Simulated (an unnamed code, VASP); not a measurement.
## One calculation of PbO2, two programs

File POSCAR:

```
PbO2
1.0
    0.0000000000      4.7779994511      4.7779994511
    4.7779994511      0.0000000000      4.7779994511
    4.7779994511      4.7779994511      0.0000000000
Pb O
4 8
Direct
    0.1250000000      0.1250000000      0.1250000000
    0.1250000000      0.1250000000      0.6250000000
    0.1250000000      0.6250000000      0.1250000000
    0.6250000000      0.1250000000      0.1250000000
    0.9235795125      0.3588068292      0.3588068292
    0.3588068292      0.3588068292      0.3588068292
    0.3264204875      0.8911931708      0.8911931708
    0.8911931708      0.8911931708      0.3264204875
    0.8911931708      0.8911931708      0.8911931708
    0.8911931708      0.3264204875      0.8911931708
    0.3588068292      0.3588068292      0.9235795125
    0.3588068292      0.9235795125      0.3588068292
```

Contents of INCAR.step1:

```
SYSTEM = PbO2
ALGO = Normal ; EDIFF = 1E-4
ENCUT = 520 ; GGA = PE
ISMEAR = 0 ; LASPH = .True.
LCHARG = .False. ; LREAL = .False.
LWAVE = .True. ; NBANDS = 64
NELM = 80 ; PREC = Accurate
SIGMA = 0.02
```

INCAR.step2

```
SYSTEM = PbO2
ALGO = Normal ; EDIFF = 1E-6
ENCUT = 520 ; ISIF = 2
ISMEAR = 0 ; ISTART = 1
LASPH = .True. ; LCHARG = .False.
LMIXTAU = .True. ; LREAL = .False.
LWAVE = .False. ; METAGGA = R2SCAN
NBANDS = 64 ; NELM = 80
PREC = Accurate ; SIGMA = 0.02
```

Contents of KPOINTS:

```
k-points
0
Gamma
  6 6 6
  0 0 0
```

Input for the unnamed code:

```yaml
crystal:
  lattice:
    - [0.0, 4.7779994511, 4.7779994511]
    - [4.7779994511, 0.0, 4.7779994511]
    - [4.7779994511, 4.7779994511, 0.0]
  atoms:
    - { symbol: Pb, position: [0.125, 0.125, 0.125] }
    - { symbol: Pb, position: [0.125, 0.125, 0.625] }
    - { symbol: Pb, position: [0.125, 0.625, 0.125] }
    - { symbol: Pb, position: [0.625, 0.125, 0.125] }
    - { symbol: O, position: [0.9235795125, 0.3588068292, 0.3588068292] }
    - { symbol: O, position: [0.3588068292, 0.3588068292, 0.3588068292] }
    - { symbol: O, position: [0.3264204875, 0.8911931708, 0.8911931708] }
    - { symbol: O, position: [0.8911931708, 0.8911931708, 0.3264204875] }
    - { symbol: O, position: [0.8911931708, 0.8911931708, 0.8911931708] }
    - { symbol: O, position: [0.8911931708, 0.3264204875, 0.8911931708] }
    - { symbol: O, position: [0.3588068292, 0.3588068292, 0.9235795125] }
    - { symbol: O, position: [0.3588068292, 0.9235795125, 0.3588068292] }
basis:
  ecutwfc: 500
kpoints:
  mp_grid: { grid: [6, 6, 6] }
  band_path:
    path:
      - [[0.0, 0.0, 0.0], [0.5, 0.0, 0.5], [0.625, 0.25, 0.625]]
      - [[0.375, 0.375, 0.75], [0.0, 0.0, 0.0], [0.5, 0.5, 0.5], [0.5, 0.25, 0.75], [0.5, 0.0, 0.5]]
    npoints: 10
hamiltonian:
  xc: r2scan
scf:
  occupations: { method: gaussian, width: 0.02 }
  n_extra_bands: 30
output:
  forces: true
  stress: true
  eigenvalues: true
  populations: true
  dos: { projected: true, de: 0.02, nscf_kmesh: { grid: [9, 9, 9] } }
  bader: false
  write_density: true
  write_potential: true
  elf: true
  volumetric_format: npy
```

Alike in both runs: task single point; functional r2SCAN; k mesh 6 × 6 × 6; occupations gaussian, width 0.02 eV; no spin polarisation.

|  | VASP | unnamed code |
| --- | --- | --- |
| version | VASP 6.6.1 | unnamed code |
| potentials or method | VASP PAW PBE potentials, release 64 (Pb_d, O) | scalar-relativistic, plane waves, PAW |
| plane-wave cutoff (eV) | 520 | 500 |
| valence electrons in the cell | 104 | 104 |

VASP gave:

* gap on the k mesh at the Fermi level (eV): 0.89
* least direct gap on the mesh (eV): 0.89
* pressure (GPa): -3.9
* rms of the force components (eV/Å): 0.175

Which values does the unnamed code return?

gap on the k mesh at the Fermi level (eV): 0.92; least direct gap on the mesh (eV): 0.92; pressure (GPa): -4.6; rms of the force components (eV/Å): 0.212.

VASP's potentials were made for PBE, not for r2SCAN. Atom by atom the forces differ by 0.037 eV/Å (rms over components).

Neither program's run includes spin-orbit coupling.

Run times:

|  | unnamed code | VASP |
| --- | --- | --- |
| wall time | 80 s | not given |
| run on | 1 thread | 1 core |
| processor | AMD EPYC 9R14 (Zen 4) | virtual AMD Turin |
| launch command | `dft run input.yaml --threads 1 --pin off --max-ram 2560MiB --backend cpu --events-out ev --progress --plain --runs-dir out` | `mpirun -np 1 vasp_std > vasp.out` |

Each time is that of a single run on a shared host, so it is rough. A time includes anything else that the run computed. The unnamed code was a development build.
